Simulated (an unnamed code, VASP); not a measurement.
**Two plane-wave programs on Ti4W**

```
CELL_PARAMETERS angstrom
4.46578 0.00000 0.00000
0.00000 4.46578 0.00000
0.00000 0.00000 4.46578
ATOMIC_POSITIONS crystal
Ti 0.50000 0.50000 0.50000
Ti 0.00000 0.50000 0.50000
Ti 0.50000 0.00000 0.50000
Ti 0.50000 0.50000 0.00000
W 0.00000 0.00000 0.00000
```

Change from the starting cell: species swapped into the Mn4N type (Pm-3m, No. 221).

Alike in both runs: functional PBE; k mesh 8 × 8 × 8; occupations gaussian, width 0.1 eV; no spin polarisation.

The unnamed code relaxed the structure, and its values are those at the end. VASP's run is a single point on that final structure, the one shown.

|  | VASP | unnamed code |
| --- | --- | --- |
| version | VASP 6.6.1 | unnamed code |
| potentials or method | VASP PAW PBE potentials, release 64 (Ti_sv, W_sv) | scalar-relativistic, plane waves, PAW |
| plane-wave cutoff (eV) | 550 | 420 |
| valence electrons in the cell | 62 | 62 |

```tsv
	VASP	unnamed code	unnamed code less VASP
gap on the k mesh at the Fermi level (eV)	none	none	-
pressure (GPa)	0.3	0.0	-0.30
```

A gap of «none» marks a metal or a gap that the smearing closes.

Neither program's run includes spin-orbit coupling.

Cost of the runs:

- unnamed code: 30 s of wall time on 1 thread of an Arm Neoverse V1, started by `dft run input.yaml --threads 1 --pin off --max-ram 2560MiB --backend cpu --events-out ev --progress --plain --runs-dir out`.

Each run was timed once on a shared host, so it is rough. The unnamed code's time covers its whole relaxation, of 4 steps. The unnamed code was a development build.
